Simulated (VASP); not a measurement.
# MgO (P6_3mc) in VASP: notebook

MgO is run at these levels: r2SCAN, HSE06; tasks: single point.

All numbers are computed with VASP 6.6.1; they aren't measurements. Logs are shortened: lines on timing, memory, paths and dates and some standing lists are left out, and cuts for length are marked.

### Step 1. The cell of the first run

It takes space group P6_3mc (No. 186, hexagonal). The conventional cell has a = 3.288 Å, b = 3.288 Å, c = 5.034 Å, α = 90.00°, β = 90.00°, γ = 120.00°. Mg (site symmetry 3m) has 4 O at 1.97 to 1.99 Å within 2.6 Å. Within 2.6 Å of O (site symmetry 3m) lie 4 Mg at 1.97 to 1.99 Å.

### Step 2. Single point, r2SCAN

POSCAR

```
MgO
1.0
    3.2882172536      0.0000000000      0.0000000000
   -1.6441086268      2.8476796748      0.0000000000
    0.0000000000      0.0000000000      5.0343661375
Mg O
2 2
Direct
    0.3333333333      0.6666666667     -0.0098385294
    0.6666666667      0.3333333333      0.4901614706
    0.3333333333      0.6666666667      0.3848385294
    0.6666666667      0.3333333333      0.8848385294
```

INCAR.step1

```
SYSTEM = MgO
ALGO = Normal ; EDIFF = 1E-5
ENCUT = 660 ; GGA = PE
GGA_COMPAT = .FALSE. ; ISMEAR = 0
LASPH = .TRUE. ; LCHARG = .FALSE.
LREAL = .FALSE. ; LWAVE = .TRUE.
NBANDS = 16 ; NELM = 120
PREC = Accurate ; SIGMA = 0.01
```

INCAR.step2

```
SYSTEM = MgO
ALGO = Normal ; EDIFF = 1E-6
ENCUT = 660 ; GGA_COMPAT = .FALSE.
ISIF = 2 ; ISMEAR = 0
ISTART = 1 ; LASPH = .TRUE.
LCHARG = .FALSE. ; LMIXTAU = .TRUE.
LREAL = .FALSE. ; LWAVE = .FALSE.
METAGGA = R2SCAN ; NBANDS = 16
NELM = 120 ; PREC = Accurate
SIGMA = 0.01
```

KPOINTS

```
k-points
0
G
  6 6 2
  0 0 0
```

Potentials or basis: VASP PAW PBE potentials, release 64 (Mg, O).

Started as:

```sh
$ cat potpaw_PBE.64/Mg/POTCAR potpaw_PBE.64/O/POTCAR > POTCAR
$ cp INCAR.step1 INCAR
$ mpirun -np 1 vasp_std > vasp.out
$ cp INCAR.step2 INCAR
$ mpirun -np 1 vasp_std > vasp.out
```

OUTCAR:

```text
SYSTEM = MgO
   EDIFF = 1E-6
   ENCUT = 660
   ISIF = 2
   ISMEAR = 0
   ISTART = 1
   LASPH = .TRUE.
   LREAL = .FALSE.
   METAGGA = R2SCAN
   NELM = 120
   PREC = Accurate

 ion  position               nearest neighbor table
   1  0.333  0.667  0.990-   4 1.97   4 1.97   4 1.97   3 1.99   2 3.15   2 3.15   2 3.15   2 3.15
                             2 3.15   2 3.15
   2  0.667  0.333  0.490-   3 1.97   3 1.97   3 1.97   4 1.99   1 3.15   1 3.15   1 3.15   1 3.15
                             1 3.15   1 3.15
   3  0.333  0.667  0.385-   2 1.97   2 1.97   2 1.97   1 1.99
   4  0.667  0.333  0.885-   1 1.97   1 1.97   1 1.97   2 1.99

  LATTYP: Found a hexagonal cell.
 ALAT       =     3.2882172536
 C/A-ratio  =     1.5310320910

  Lattice vectors:

 A1 = (   3.2882172536,   0.0000000000,   0.0000000000)
 A2 = (  -1.6441086268,   2.8476796748,   0.0000000000)
 A3 = (   0.0000000000,   0.0000000000,   5.0343661375)

Analysis of symmetry for initial positions (statically):
=====================================================================
 Subroutine PRICEL returns:
 Original cell was already a primitive cell.

 Routine SETGRP: Setting up the symmetry group for a
 hexagonal supercell.

 Subroutine GETGRP returns: Found 12 space group operations
 (whereof  6 operations were pure point group operations)
 out of a pool of 24 trial point group operations.

The static configuration has the point symmetry C_3v.
 The point group associated with its full space group is C_6v.

Analysis of symmetry for dynamics (positions and initial velocities):
=====================================================================
 Subroutine PRICEL returns:
 Original cell was already a primitive cell.

 Routine SETGRP: Setting up the symmetry group for a
 hexagonal supercell.

 Subroutine GETGRP returns: Found 12 space group operations
 (whereof  6 operations were pure point group operations)
 out of a pool of 24 trial point group operations.

The dynamic configuration has the point symmetry C_3v.
 The point group associated with its full space group is C_6v.

 Subroutine INISYM returns: Found 12 space group operations
 (whereof  6 operations are pure point group operations),
 and found     1 'primitive' translations

----------------------------------------------------------------------------------------

                                     Primitive cell

  volume of cell :      47.1407

  direct lattice vectors                    reciprocal lattice vectors
     3.288217254  0.000000000  0.000000000     0.304116159  0.175581546  0.000000000
    -1.644108627  2.847679675  0.000000000     0.000000000  0.351163092  0.000000000
     0.000000000  0.000000000  5.034366138     0.000000000  0.000000000  0.198634738

  length of vectors
     3.288217254  3.288217254  5.034366138     0.351163092  0.351163092  0.198634738

  position of ions in fractional coordinates (direct lattice)
     0.333333333  0.666666667  0.990161471
     0.666666667  0.333333333  0.490161471
     0.333333333  0.666666667  0.384838529
     0.666666667  0.333333333  0.884838529

  ion indices of the primitive-cell ions
   primitive index   ion index
                 1           1
                 2           2
                 3           3
                 4           4

----------------------------------------------------------------------------------------

 KPOINTS: k-points

Automatic generation of k-mesh.
 Grid dimensions read from file:
 generate k-points for:    6    6    2

 Generating k-lattice:

  Cartesian coordinates                     Fractional coordinates (reciprocal lattice)
     0.050686026  0.029263591  0.000000000     0.166666667 -0.000000000  0.000000000
     0.000000000  0.058527182  0.000000000     0.000000000  0.166666667  0.000000000
     0.000000000  0.000000000  0.099317369     0.000000000  0.000000000  0.500000000

  Length of vectors
     0.058527182  0.058527182  0.099317369

  Shift w.r.t. Gamma in fractional coordinates (k-lattice)
     0.000000000  0.000000000  0.000000000

 Subroutine IBZKPT returns following result:
 ===========================================

 Found     14 irreducible k-points:

 Following reciprocal coordinates:
            Coordinates               Weight
  0.000000  0.000000  0.000000      1.000000
  0.166667  0.000000  0.000000      6.000000
  0.333333  0.000000  0.000000      6.000000
  0.500000  0.000000  0.000000      3.000000
  0.166667  0.166667  0.000000      6.000000
  0.333333  0.166667  0.000000     12.000000
  0.333333  0.333333  0.000000      2.000000
  0.000000  0.000000  0.500000      1.000000
  0.166667  0.000000  0.500000      6.000000
  0.333333  0.000000  0.500000      6.000000
  0.500000  0.000000  0.500000      3.000000
  0.166667  0.166667  0.500000      6.000000
  0.333333  0.166667  0.500000     12.000000
  0.333333  0.333333  0.500000      2.000000
   k-points           NKPTS =     14   k-points in BZ     NKDIM =     14   number of bands    NBANDS=     16
   number of dos      NEDOS =    301   number of ions     NIONS =      4
   total plane-waves  NPLWV =  32928
   dimension x,y,z NGX =    28 NGY =   28 NGZ =   42
   dimension x,y,z NGXF=    56 NGYF=   56 NGZF=   84
   ions per type =               2   2
   NGX,Y,Z   is equivalent  to a cutoff of  14.16, 14.16, 13.87 a.u.
   NGXF,Y,Z  is equivalent  to a cutoff of  28.31, 28.31, 27.74 a.u.
 SYSTEM =  MgO
   PREC   = accura    normal or accurate (medium, high low for compatibility)
   ISTART =      1    job   : 0-new  1-cont  2-samecut
   ICHARG =      0    charge: 1-file 2-atom 10-const
   ISPIN  =      1    spin polarized calculation?
   LNONCOLLINEAR =      F non collinear calculations
   LSORBIT =      F    spin-orbit coupling
   LASPH  =      T    aspherical Exc in radial PAW
   ENCUT  =  660.0 eV  48.51 Ry    6.96 a.u.   6.89  6.89 10.55*2*pi/ulx,y,z
   NELM   =    120;   NELMIN=  2; NELMDL=  0     # of ELM steps
   EDIFF  = 0.1E-05   stopping-criterion for ELM
   LREAL  =      F    real-space projection
   EDIFFG = 0.1E-04   stopping-criterion for IOM
   NSW    =      0    number of steps for IOM
   IBRION =     -1    ionic relax: 0-MD 1-quasi-New 2-CG
   NFREE  =      0    steps in history (QN), initial steepest desc. (CG)
   ISIF   =      2    stress and relaxation
   ISYM   =      2    0-nonsym 1-usesym 2-fastsym
   POTIM  = 0.5000    time-step for ionic-motion
   TEBEG  =    0.0;   TEEND  =   0.0 temperature during run
   PSTRESS=    0.0 pullay stress
   NELECT =      16.0000    total number of electrons
   NUPDOWN=      -1.0000    fix difference up-down
   EMIN   =  10.00;   EMAX   =-10.00  energy-range for DOS
   EFERMI =   0.00;   METHOD = LEGACY
   ISMEAR =     0;   SIGMA  =   0.01  broadening in eV -4-tet -1-fermi 0-gaus
   EFERMI_NEDOS =   21; number of points for ismear=-14 and -15
   IALGO  =     38    algorithm
   IMIX   =      4    mixing-type and parameters
     AMIX     =   0.40;   BMIX     =  1.00
     AMIX_MAG =   1.60;   BMIX_MAG =  1.00
  volume/ion in A,a.u.               =      11.79        79.53
  Fermi-wavevector in a.u.,A,eV,Ry     =   1.141956  2.157984 17.742859  1.304063
  Thomas-Fermi vector in A             =   2.278655
   LORBIT       =      0    0 simple, 1 ext, 2 COOP (PROOUT), +10 PAW based schemes
   METAGGA = R2SCAN    functional components
   LHFCALC =     F    Hartree Fock is set to
   AEXX    =    0.0000 exact exchange contribution
   IVDW    =     0    specifies the selected vdW correction
   LEPSILON=     F    determine dielectric tensor
   LRPA    =     F    only Hartree local field effects (RPA)
 non-spin polarized calculation
 Gauss-broadening in eV      SIGMA  =   0.01
  energy-cutoff  :      660.00
  volume of cell :       47.14
 maximum number of plane-waves:      1830
 NGX is ok and might be reduce to    28
   NGX = 13   NGY = 13   NGZ = 21

 number of electron      15.9999996 magnetization

 Free energy of the ion-electron system (eV)
  ---------------------------------------------------
  ext. energy  EPLUGINS =         0.00000000
  ---------------------------------------------------
  free energy    TOTEN  =       -31.86599576 eV

  energy without entropy =      -31.86599576  energy(sigma->0) =      -31.86599576

 E-fermi :   0.7196     XC(G=0): -10.2034

 val. band max:        0.6718638539   @ k =   0.0000   0.0000   0.0000
 cond. band min:       4.8808915940   @ k =   0.0000   0.0000   0.0000
 fundamental gap:      4.2090277401
 Fermi energy:         0.7195505242

 k-point     1 :       0.0000    0.0000    0.0000
  band No.  band energies     occupation
      1     -16.4805      2.00000
      2     -15.7194      2.00000
      3      -2.5715      2.00000
      4      -0.0180      2.00000
      5      -0.0180      2.00000
      6       0.2953      2.00000
[... 8 lines left out ...]
     15      18.4108      0.00000
     16      18.4108      0.00000

 k-point     2 :       0.1667    0.0000    0.0000
  band No.  band energies     occupation
      1     -16.3492      2.00000
      2     -15.6749      2.00000
      3      -2.3043      2.00000
      4      -0.6897      2.00000
      5      -0.3392      2.00000
      6      -0.1830      2.00000
[... 8 lines left out ...]
     15      17.4494      0.00000
     16      17.7073      0.00000

 k-point     3 :       0.3333    0.0000    0.0000
  band No.  band energies     occupation
      1     -16.0497      2.00000
      2     -15.6108      2.00000
      3      -1.8907      2.00000
      4      -1.6064      2.00000
      5      -1.1327      2.00000
      6      -0.4425      2.00000
[... 8 lines left out ...]
     15      16.3087      0.00000
     16      17.5439      0.00000
[... 172 lines left out ...]
 k-point    13 :       0.3333    0.1667    0.5000
  band No.  band energies     occupation
      1     -15.7305      2.00000
      2     -15.7305      2.00000
      3      -2.1703      2.00000
      4      -2.1703      2.00000
      5      -0.7410      2.00000
      6      -0.7410      2.00000
[... 8 lines left out ...]
     15      17.1819      0.00000
     16      17.1819      0.00000

 k-point    14 :       0.3333    0.3333    0.5000
  band No.  band energies     occupation
      1     -15.6815      2.00000
      2     -15.6815      2.00000
      3      -1.8717      2.00000
      4      -1.8717      2.00000
      5      -1.4024      2.00000
      6      -1.4024      2.00000
[... 8 lines left out ...]
     15      17.5905      0.00000
     16      17.5905      0.00000

------------------------ aborting loop because EDIFF is reached ----------------------------------------

  FORCE on cell =-STRESS in cart. coord.  units (eV):
  Direction    XX          YY          ZZ          XY          YZ          ZX
  --------------------------------------------------------------------------------------
  -------------------------------------------------------------------------------------
  Total       -0.2339239     -0.2339239     -0.2230747      0.0000000      0.0000000      0.0000000
  in kB       -7.9503946     -7.9503946     -7.5816611      0.0000000      0.0000000      0.0000000
  external PRESSURE =      -7.8274834 kB  Pullay stress =       0.0000000 kB

 VOLUME and BASIS-vectors are now :
 -----------------------------------------------------------------------------
  energy-cutoff  :      660.00
  volume of cell :       47.14
      direct lattice vectors                 reciprocal lattice vectors
     3.288217254  0.000000000  0.000000000     0.304116159  0.175581546  0.000000000
    -1.644108627  2.847679675  0.000000000     0.000000000  0.351163092  0.000000000
     0.000000000  0.000000000  5.034366138     0.000000000  0.000000000  0.198634738

 POSITION                                       TOTAL-FORCE (eV/Angst)
 -----------------------------------------------------------------------------------
     -0.00000      1.89845      4.98484         0.000000     -0.000000      0.005477
      1.64411      0.94923      2.46765         0.000000      0.000000      0.005477
     -0.00000      1.89845      1.93742        -0.000000      0.000000     -0.005477
      1.64411      0.94923      4.45460         0.000000     -0.000000     -0.005477
 -----------------------------------------------------------------------------------
    total drift:                               -0.000000      0.000000      0.018659

  FREE ENERGIE OF THE ION-ELECTRON SYSTEM (eV)
  ---------------------------------------------------
  free  energy   TOTEN  =       -31.8659957609 eV

  energy  without entropy=      -31.8659957609  energy(sigma->0) =      -31.86599576
```

Run time: 1.9 min. Hardware: 1 thread of Intel Xeon 8259CL, shared host; peak memory 0.19 GiB.

Results:

```yaml
Free_energy: -31.8660 eV
Pressure: -0.8 GPa
Largest_force: 0.005 eV/Å
Band_gap_on_the_k_mesh: 4.21 eV
```

Forces on the atoms (eV/Å):
```
Mg   0.000  0.000  0.005
Mg   0.000  0.000  0.005
O    0.000  0.000 -0.005
O    0.000  0.000 -0.005
```

Levels at points of the mesh, in eV from the valence-band top:
```
           k point  band 6  band 7  band 8  band 9  band 10  band 11
(0.00, 0.00, 0.00)   -0.38   -0.38    0.00    4.21     9.43    11.17
(0.50, 0.00, 0.00)   -1.23   -0.78   -0.47    8.59     8.84    10.13
(0.00, 0.00, 0.50)   -0.54   -0.54   -0.54    6.72     6.72    14.18
(0.50, 0.00, 0.50)   -0.87   -0.70   -0.70    8.15     8.15    11.81
```

Caveat: the k points lie up to 0.62 Å⁻¹ apart; the PAW data sets were made with another functional, which shifts forces and pressure a little.

### Step 3. Single point, HSE06

POSCAR is that of step 2.

INCAR.step1

```
SYSTEM = MgO
PREC = Accurate
ENCUT = 520
EDIFF = 1E-5
ISMEAR = 0
SIGMA = 0.01
LREAL = .False.
LASPH = .True.
NELM = 120
ALGO = Normal
ISIF = 2
LWAVE = .True.
LCHARG = .False.
GGA = PE
NBANDS = 16
GGA_COMPAT = .False.
```

INCAR.step2

```
SYSTEM = MgO
PREC = Accurate
ENCUT = 520
EDIFF = 1E-6
ISMEAR = 0
SIGMA = 0.01
LREAL = .False.
LASPH = .True.
NELM = 120
ALGO = Normal
ISIF = 2
LWAVE = .False.
LCHARG = .False.
GGA = PE
LHFCALC = .True.
HFSCREEN = 0.2079
PRECFOCK = Normal
ISTART = 1
NBANDS = 16
GGA_COMPAT = .False.
```

KPOINTS

```
regular mesh
0
Gamma
  6 6 2
  0 0 0
```

Potentials or basis: VASP PAW PBE potentials, release 64 (Mg, O).

Started as:

```sh
$ cat potpaw_PBE.64/Mg/POTCAR potpaw_PBE.64/O/POTCAR > POTCAR
$ cp INCAR.step1 INCAR
$ mpirun -np 1 vasp_std > vasp.out
$ cp INCAR.step2 INCAR
$ mpirun -np 1 vasp_std > vasp.out
```

Wall time 23 min (1 thread of Intel Xeon 8259CL, shared host); peak memory 0.27 GiB.

It converged, with:

* Free energy: -28.0316 eV
* Pressure: -0.1 GPa
* Largest force: 0.005 eV/Å
* Band gap on the k mesh: 5.14 eV

Forces in eV/Å, atoms in the order of the input:
```
Mg   0.000  0.000  0.005
Mg   0.000  0.000  0.005
O    0.000  0.000 -0.005
O    0.000  0.000 -0.005
```

Levels at points of the mesh, in eV from the valence-band top:
```tsv
k point	band 4	band 5	band 6	band 7	band 8	band 9	band 10	band 11	band 12	band 13
(0.00, 0.00, 0.00)	-0.74	-0.74	-0.39	-0.39	0.00	5.14	10.36	12.28	16.20	16.20
(0.50, 0.00, 0.00)	-2.31	-1.83	-1.31	-0.84	-0.50	9.61	9.82	11.10	12.72	15.02
(0.00, 0.00, 0.50)	-2.07	-0.57	-0.57	-0.57	-0.57	7.71	7.71	15.13	15.13	16.70
(0.50, 0.00, 0.50)	-3.28	-0.93	-0.93	-0.75	-0.75	9.13	9.13	12.85	12.85	15.66
```

Caveat: the k points lie up to 0.62 Å⁻¹ apart; the PAW data sets were made with another functional, which shifts forces and pressure a little.
